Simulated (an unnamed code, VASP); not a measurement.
# Cd2Se3: VASP beside the unnamed code

```
Cd Se
1.0
     4.83154    0.00000    0.00000
    -2.41577    4.18423    0.00000
     0.00000    0.00000    5.99277
Cd Se
2 3
Cartesian
  0.0000 0.0000 0.0000
  0.0000 2.7895 2.9964
  2.4158 1.3947 1.4519
  2.4158 1.3947 4.5409
  0.0000 0.0000 2.9964
```

Change from the starting cell: species swapped into the Co3Ge2 type (P-6m2, No. 187).

Alike in both runs: task relaxation of cell and atoms; functional PBE; k mesh 4 × 4 × 3; occupations gaussian, width 0.2 eV; no spin polarisation.

|  | VASP | unnamed code |
| --- | --- | --- |
| version | VASP 6.6.1 | unnamed code |
| potentials or method | VASP PAW PBE potentials, release 64 (Cd, Se), cutoff 600 eV | scalar-relativistic, plane waves, PAW |
| valence electrons in the cell | 42 | 88 |

VASP gave:

- gap on the k mesh at the Fermi level, each at its own relaxed structure (eV): none
- relaxed volume (Å³/atom): 29.96
- relaxed length of the cell vector where the two differ most in proportion (Å): 8.810

**Question.** What did the unnamed code give for the same quantities?

**Answer.** gap on the k mesh at the Fermi level, each at its own relaxed structure (eV): none; relaxed volume (Å³/atom): 29.47; relaxed length of the cell vector where the two differ most in proportion (Å): 8.687.

A gap of «none» marks a metal or a gap that the smearing closes. VASP's potentials hold 42 valence electrons a cell and the unnamed code's 88, so a difference there can come from the potentials and not from the codes.

The k mesh is coarse, so the values compare programs but aren't converged. Noted on VASP's run: the volume moved by over 15 %.

Run times:

- unnamed code: 92 s of wall time on 1 thread of an Arm Neoverse V2, started by `dft run input.yaml --threads 1 --pin off --max-ram 2560MiB --backend cpu --events-out ev --progress --plain --runs-dir out`.

Each time is that of a single run on a host shared with other jobs, which can slow it. The unnamed code's time covers its whole relaxation, of 14 steps. The unnamed code was a development build.
